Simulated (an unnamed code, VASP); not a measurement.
# One calculation of ZnS, two programs

```
CELL_PARAMETERS angstrom
3.84518 0.00000 0.00000
-1.92259 3.33003 0.00000
0.00000 0.00000 6.30552
ATOMIC_POSITIONS crystal
Zn 0.33333 0.66667 0.00073
Zn 0.66667 0.33333 0.50073
S 0.33333 0.66667 0.37527
S 0.66667 0.33333 0.87527
```

Alike in both runs: functional PBE; k mesh 10 × 10 × 6; occupations fermi-dirac, width 0.05 eV; no spin polarisation.

The unnamed code relaxed the structure, and its values are those at the end. VASP's run is a single point on that final structure, the one shown.

```csv
,VASP,unnamed code
version,VASP 6.6.1,unnamed code
potentials or method,"VASP PAW PBE potentials, release 64 (Zn, S)","PAW with the unnamed code's default frozen-core files, scalar-relativistic"
plane-wave cutoff (eV),520,420
valence electrons in the cell,36,36
```

|  | VASP | unnamed code | unnamed code less VASP |
| --- | --- | --- | --- |
| pressure (GPa) | 0.1 | 0.0 | -0.15 |

With one functional, cell and mesh, what is left measures potentials, basis and numerics.

Cost of the runs:

|  | unnamed code | VASP |
| --- | --- | --- |
| wall time | 48 s | not given |
| run on | 1 thread | 1 core |
| processor | Intel Xeon Platinum 8375C (Ice Lake) | Intel Xeon 8259CL |
| launch command | `dft run input.yaml --threads 1 --pin off --max-ram 3072MiB --backend cpu --events-out ev --progress --plain --runs-dir out` | `mpirun -np 1 vasp_std > vasp.out` |

Each run was timed once on a shared host, so it is rough. The unnamed code's time covers its whole relaxation, of 5 steps. The unnamed code was a development build.
